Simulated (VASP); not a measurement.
Here is a VASP 6.6.1 calculation.

The input INCAR:

```
SYSTEM = BaMg3F8
PREC = Accurate
ENCUT = 600
EDIFF = 1E-6
ISMEAR = -1
SIGMA = 0.02
LREAL = .False.
LASPH = .True.
NELM = 120
ALGO = Normal
ISIF = 2
LWAVE = .False.
LCHARG = .False.
GGA = PS
NBANDS = 48
GGA_COMPAT = .False.
```

KPOINTS

```
regular mesh
0
Gamma
  4 4 6
  0 0 0
```

The input POSCAR:

```
BaMg3F8
1.0
    3.8670070048     -5.5304495063      0.0000000000
    3.8670070048      5.5304495063      0.0000000000
    0.0000000000      0.0000000000      3.4290913954
Ba F Mg
1 8 3
Direct
    0.0000000000      0.0000000000      0.0000000000
    0.3933931692      0.6066068308      0.5000000000
    0.1708485010      0.8291514990      0.5000000000
    0.8717326827      0.5986274934      0.0000000000
    0.5986274934      0.8717326827      0.0000000000
    0.4013725066      0.1282673173      0.0000000000
    0.1282673173      0.4013725066      0.0000000000
    0.8291514990      0.1708485010      0.5000000000
    0.6066068308      0.3933931692      0.5000000000
    0.5000000000      0.0000000000      0.5000000000
    0.0000000000      0.5000000000      0.5000000000
    0.5000000000      0.5000000000      0.0000000000
```

Potentials or basis: VASP PAW PBE potentials, release 64 (Ba_sv, F, Mg).

Run with:

```sh
$ cat potpaw_PBE.64/Ba_sv/POTCAR potpaw_PBE.64/F/POTCAR potpaw_PBE.64/Mg/POTCAR > POTCAR
$ mpirun -np 1 vasp_std > vasp.out
```

(1) Estimate the pressure.

(2) What does it give for the largest force?

(3) What does it give for the band gap on the k mesh?

Results:

(1) 0.2 GPa.

(2) 0.155 eV/Å.

(3) 4.75 eV (least direct gap 4.77 eV).

Caveat: the PAW data sets were made with another functional, which shifts forces and pressure a little; spin-orbit coupling is left out, which moves the levels of the heavy elements.

Run time: the PBEsol single point behind this (12 atoms in its input) needed 8.1 min of wall time on one MPI rank of Intel Xeon 8259CL. The host was shared with other jobs.
